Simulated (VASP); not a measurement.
# SnO (Fm-3m) in VASP: further runs

SnO is run at these levels: PBE; tasks: single point, relaxation of cell and atoms.

All numbers are computed with VASP 6.6.1; they aren't measurements. Logs are shortened: lines on timing, memory, paths and dates and some standing lists are left out, and cuts for length are marked.

### 1 The cell of the first run

Symmetry: Fm-3m, No. 225, cubic system. The conventional cell has a = 5.118 Å, b = 5.118 Å, c = 5.118 Å, α = 90.00°, β = 90.00°, γ = 90.00°. Within 3.4 Å of Sn (site symmetry m-3m) lie 6 O at 2.56 Å. Within 3.4 Å of O (site symmetry m-3m) lie 6 Sn at 2.56 Å.

### 2 Single point, PBE

Contents of INCAR:

```
SYSTEM = SnO
PREC = Accurate ; ENCUT = 520
EDIFF = 1E-6 ; ISMEAR = 0
SIGMA = 0.02 ; LREAL = .FALSE.
LASPH = .TRUE. ; NELM = 100
ALGO = Normal ; ISIF = 2
LWAVE = .FALSE. ; LCHARG = .FALSE.
GGA = PE ; NBANDS = 17
```

Contents of KPOINTS:

```
regular mesh
0
G
  10 10 10
  0 0 0
```

Contents of POSCAR:

```
SnO
1.0
    0.0000000000      2.5591106930      2.5591106930
    2.5591106930      0.0000000000      2.5591106930
    2.5591106930      2.5591106930      0.0000000000
Sn O
1 1
Direct
    0.0000000000      0.0000000000      0.0000000000
    0.5000000000      0.5000000000      0.5000000000
```

Potentials or basis: VASP PAW PBE potentials, release 64 (Sn_d, O).

Command:

```bash
cat potpaw_PBE.64/Sn_d/POTCAR potpaw_PBE.64/O/POTCAR > POTCAR
mpirun -np 1 vasp_std > vasp.out
```

OUTCAR:

```text
SYSTEM = SnO
   PREC = Accurate
   ENCUT = 520
   EDIFF = 1E-6
   ISMEAR = 0
   LREAL = .FALSE.
   LASPH = .TRUE.
   NELM = 100
   ISIF = 2
   GGA = PE

 ion  position               nearest neighbor table
   1  0.000  0.000  0.000-   2 2.56   2 2.56   2 2.56   2 2.56   2 2.56   2 2.56
   2  0.500  0.500  0.500-   1 2.56   1 2.56   1 2.56   1 2.56   1 2.56   1 2.56

  LATTYP: Found a face centered cubic cell.
 ALAT       =     5.1182213860

  Lattice vectors:

 A1 = (   0.0000000000,   2.5591106930,   2.5591106930)
 A2 = (   2.5591106930,   0.0000000000,   2.5591106930)
 A3 = (   2.5591106930,   2.5591106930,   0.0000000000)

Analysis of symmetry for initial positions (statically):
=====================================================================
 Subroutine PRICEL returns:
 Original cell was already a primitive cell.

 Routine SETGRP: Setting up the symmetry group for a
 face centered cubic supercell.

 Subroutine GETGRP returns: Found 48 space group operations
 (whereof 48 operations were pure point group operations)
 out of a pool of 48 trial point group operations.

The static configuration has the point symmetry O_h .

Analysis of symmetry for dynamics (positions and initial velocities):
=====================================================================
 Subroutine PRICEL returns:
 Original cell was already a primitive cell.

 Routine SETGRP: Setting up the symmetry group for a
 face centered cubic supercell.

 Subroutine GETGRP returns: Found 48 space group operations
 (whereof 48 operations were pure point group operations)
 out of a pool of 48 trial point group operations.

The dynamic configuration has the point symmetry O_h .

 Subroutine INISYM returns: Found 48 space group operations
 (whereof 48 operations are pure point group operations),
 and found     1 'primitive' translations

----------------------------------------------------------------------------------------

                                     Primitive cell

  volume of cell :      33.5195

  direct lattice vectors                    reciprocal lattice vectors
     0.000000000  2.559110693  2.559110693    -0.195380372  0.195380372  0.195380372
     2.559110693  0.000000000  2.559110693     0.195380372 -0.195380372  0.195380372
     2.559110693  2.559110693  0.000000000     0.195380372  0.195380372 -0.195380372

  length of vectors
     3.619129050  3.619129050  3.619129050     0.338408732  0.338408732  0.338408732

  position of ions in fractional coordinates (direct lattice)
     0.000000000  0.000000000  0.000000000
     0.500000000  0.500000000  0.500000000

  ion indices of the primitive-cell ions
   primitive index   ion index
                 1           1
                 2           2

----------------------------------------------------------------------------------------

 KPOINTS: regular mesh

Automatic generation of k-mesh.
 Grid dimensions read from file:
 generate k-points for:   10   10   10

 Generating k-lattice:

  Cartesian coordinates                     Fractional coordinates (reciprocal lattice)
    -0.019538037  0.019538037  0.019538037     0.100000000  0.000000000  0.000000000
     0.019538037 -0.019538037  0.019538037     0.000000000  0.100000000  0.000000000
     0.019538037  0.019538037 -0.019538037     0.000000000  0.000000000  0.100000000

  Length of vectors
     0.033840873  0.033840873  0.033840873

  Shift w.r.t. Gamma in fractional coordinates (k-lattice)
     0.000000000  0.000000000  0.000000000

 Subroutine IBZKPT returns following result:
 ===========================================

 Found     47 irreducible k-points:

 Following reciprocal coordinates:
            Coordinates               Weight
  0.000000  0.000000  0.000000      1.000000
  0.100000  0.000000  0.000000      8.000000
  0.200000  0.000000  0.000000      8.000000
  0.300000  0.000000  0.000000      8.000000
  0.400000  0.000000  0.000000      8.000000
  0.500000  0.000000  0.000000      4.000000
[... 16 lines left out ...]
  0.300000  0.300000  0.000000      6.000000
  0.400000  0.300000  0.000000     24.000000
 [... further k-points ...]
   k-points           NKPTS =     47   k-points in BZ     NKDIM =     47   number of bands    NBANDS=     17
   number of dos      NEDOS =    301   number of ions     NIONS =      2
   total plane-waves  NPLWV =  21952
   dimension x,y,z NGX =    28 NGY =   28 NGZ =   28
   dimension x,y,z NGXF=    56 NGYF=   56 NGZF=   56
   ions per type =               1   1
   NGX,Y,Z   is equivalent  to a cutoff of  12.86, 12.86, 12.86 a.u.
   NGXF,Y,Z  is equivalent  to a cutoff of  25.72, 25.72, 25.72 a.u.
 SYSTEM =  SnO
   PREC   = accura    normal or accurate (medium, high low for compatibility)
   ISTART =      0    job   : 0-new  1-cont  2-samecut
   ICHARG =      2    charge: 1-file 2-atom 10-const
   ISPIN  =      1    spin polarized calculation?
   LNONCOLLINEAR =      F non collinear calculations
   LSORBIT =      F    spin-orbit coupling
   LASPH  =      T    aspherical Exc in radial PAW
   ENCUT  =  520.0 eV  38.22 Ry    6.18 a.u.   6.73  6.73  6.73*2*pi/ulx,y,z
   NELM   =    100;   NELMIN=  2; NELMDL= -5     # of ELM steps
   EDIFF  = 0.1E-05   stopping-criterion for ELM
   LREAL  =      F    real-space projection
   EDIFFG = 0.1E-04   stopping-criterion for IOM
   NSW    =      0    number of steps for IOM
   IBRION =     -1    ionic relax: 0-MD 1-quasi-New 2-CG
   NFREE  =      0    steps in history (QN), initial steepest desc. (CG)
   ISIF   =      2    stress and relaxation
   ISYM   =      2    0-nonsym 1-usesym 2-fastsym
   POTIM  = 0.5000    time-step for ionic-motion
   TEBEG  =    0.0;   TEEND  =   0.0 temperature during run
   PSTRESS=    0.0 pullay stress
   NELECT =      20.0000    total number of electrons
   NUPDOWN=      -1.0000    fix difference up-down
   EMIN   =  10.00;   EMAX   =-10.00  energy-range for DOS
   EFERMI =   0.00;   METHOD = LEGACY
   ISMEAR =     0;   SIGMA  =   0.02  broadening in eV -4-tet -1-fermi 0-gaus
   EFERMI_NEDOS =   21; number of points for ismear=-14 and -15
   IALGO  =     38    algorithm
   IMIX   =      4    mixing-type and parameters
     AMIX     =   0.40;   BMIX     =  1.00
     AMIX_MAG =   1.60;   BMIX_MAG =  1.00
  volume/ion in A,a.u.               =      16.76       113.10
  Fermi-wavevector in a.u.,A,eV,Ry     =   1.378222  2.604461 25.844200  1.899495
  Thomas-Fermi vector in A             =   2.503303
   LORBIT       =      0    0 simple, 1 ext, 2 COOP (PROOUT), +10 PAW based schemes
   GGA     = PE    functional components
   LHFCALC =     F    Hartree Fock is set to
   AEXX    =    0.0000 exact exchange contribution
   IVDW    =     0    specifies the selected vdW correction
   LEPSILON=     F    determine dielectric tensor
   LRPA    =     F    only Hartree local field effects (RPA)
 non-spin polarized calculation
 Gauss-broadening in eV      SIGMA  =   0.02
  energy-cutoff  :      520.00
  volume of cell :       33.52
 maximum number of plane-waves:       934
   NGX = 13   NGY = 13   NGZ = 13

 number of electron      19.9999989 magnetization

 Free energy of the ion-electron system (eV)
  ---------------------------------------------------
  ext. energy  EPLUGINS =         0.00000000
  ---------------------------------------------------
  free energy    TOTEN  =       -10.47833108 eV

  energy without entropy =      -10.47833108  energy(sigma->0) =      -10.47833108

 E-fermi :   7.4684     XC(G=0): -10.7072

 val. band max:        7.3140735499   @ k =  -0.4000   0.2000   0.1000
 cond. band min:       8.0046330052   @ k =   0.5000   0.1000   0.0000
 fundamental gap:      0.6905594553
 Fermi energy:         7.4683561882

 k-point     1 :       0.0000    0.0000    0.0000
  band No.  band energies     occupation
      1     -14.0159      2.00000
      2     -14.0159      2.00000
      3     -14.0159      2.00000
      4     -13.9513      2.00000
      5     -13.9513      2.00000
      6     -10.9882      2.00000
[... 9 lines left out ...]
     16      17.5273      0.00000
     17      17.8616      0.00000

 k-point     2 :       0.1000    0.0000    0.0000
  band No.  band energies     occupation
      1     -14.0153      2.00000
      2     -14.0117      2.00000
      3     -14.0117      2.00000
      4     -13.9526      2.00000
      5     -13.9526      2.00000
      6     -10.9365      2.00000
[... 9 lines left out ...]
     16      17.9312      0.00000
     17      19.9178      0.00000

 k-point     3 :       0.2000    0.0000    0.0000
  band No.  band energies     occupation
      1     -14.0141      2.00000
      2     -14.0041      2.00000
      3     -14.0041      2.00000
      4     -13.9527      2.00000
      5     -13.9527      2.00000
      6     -10.7961      2.00000
[... 9 lines left out ...]
     16      18.7595      0.00000
     17      22.0535      0.00000

 k-point     4 :       0.3000    0.0000    0.0000
  band No.  band energies     occupation
      1     -14.0130      2.00000
      2     -14.0028      2.00000
      3     -14.0028      2.00000
      4     -13.9446      2.00000
      5     -13.9446      2.00000
      6     -10.6133      2.00000
[... 9 lines left out ...]
     16      19.7759      0.00000
     17      22.7489      0.00000
[... 343 lines left out ...]
      1     -14.0084      2.00000
      2     -14.0074      2.00000
      3     -13.9831      2.00000
      4     -13.9698      2.00000
      5     -13.9508      2.00000
      6     -10.5212      2.00000
[... 9 lines left out ...]
     16      19.9892      0.00000
     17      23.0913      0.00000

 k-point    23 :       0.3000    0.3000    0.0000
  band No.  band energies     occupation
      1     -14.0694      2.00000
      2     -14.0425      2.00000
      3     -13.9581      2.00000
      4     -13.9581      2.00000
      5     -13.9271      2.00000
      6     -10.3839      2.00000
[... 9 lines left out ...]
     16      23.6877      0.00000
     17      23.9089      0.00000

 k-point    24 :       0.4000    0.3000    0.0000
  band No.  band energies     occupation
      1     -14.0997      2.00000
      2     -14.0428      2.00000
      3     -13.9506      2.00000
      4     -13.9487      2.00000
      5     -13.9216      2.00000
      6     -10.2219      2.00000
[... 9 lines left out ...]
     16      23.6646      0.00000
     17      23.9128      0.00000

 [... further k-points ...]

------------------------ aborting loop because EDIFF is reached ----------------------------------------

  FORCE on cell =-STRESS in cart. coord.  units (eV):
  Direction    XX          YY          ZZ          XY          YZ          ZX
  --------------------------------------------------------------------------------------
  -------------------------------------------------------------------------------------
  Total       -0.0144947     -0.0144947     -0.0144947     -0.0000000     -0.0000000     -0.0000000
  in kB       -0.6928219     -0.6928219     -0.6928219     -0.0000000     -0.0000000     -0.0000000
  external PRESSURE =      -0.6928219 kB  Pullay stress =       0.0000000 kB

 VOLUME and BASIS-vectors are now :
 -----------------------------------------------------------------------------
  energy-cutoff  :      520.00
  volume of cell :       33.52
      direct lattice vectors                 reciprocal lattice vectors
     0.000000000  2.559110693  2.559110693    -0.195380372  0.195380372  0.195380372
     2.559110693  0.000000000  2.559110693     0.195380372 -0.195380372  0.195380372
     2.559110693  2.559110693  0.000000000     0.195380372  0.195380372 -0.195380372

 POSITION                                       TOTAL-FORCE (eV/Angst)
 -----------------------------------------------------------------------------------
      0.00000      0.00000      0.00000        -0.000000      0.000000     -0.000000
      2.55911      2.55911      2.55911         0.000000      0.000000      0.000000
 -----------------------------------------------------------------------------------
    total drift:                                0.000000      0.000000      0.000000

  FREE ENERGIE OF THE ION-ELECTRON SYSTEM (eV)
  ---------------------------------------------------
  free  energy   TOTEN  =       -10.4783310841 eV

  energy  without entropy=      -10.4783310841  energy(sigma->0) =      -10.47833108
```

It took 28 s on 1 thread of Intel Xeon Platinum 8259CL at 2.50GHz (Skylake/Cascade Lake), shared host; peak memory 0.17 GiB.

What came out:

| Quantity | Value |
| --- | --- |
| Free energy | -10.4783 eV |
| Pressure | -0.1 GPa |
| Band gap on the k mesh | 0.69 eV (least direct gap 0.74 eV) |

Levels at points of the mesh, in eV from the valence-band top:
| k point | band 7 | band 8 | band 9 | band 10 | band 11 | band 12 | band 13 | band 14 |
| --- | --- | --- | --- | --- | --- | --- | --- | --- |
| (0.00, 0.00, 0.00) | -6.52 | -2.98 | -2.98 | -2.98 | 7.73 | 7.73 | 7.73 | 10.21 |
| (0.50, 0.00, 0.00) | -8.09 | -2.79 | -2.79 | -0.57 | 0.87 | 4.46 | 4.46 | 9.68 |
| (0.50, 0.50, 0.00) | -6.08 | -4.50 | -4.05 | -4.05 | 3.69 | 5.37 | 5.91 | 5.91 |

Caveat: spin-orbit coupling is left out, which moves the levels of the heavy elements. A k mesh can miss the band edges.

(Continued in part 2 of 2.)
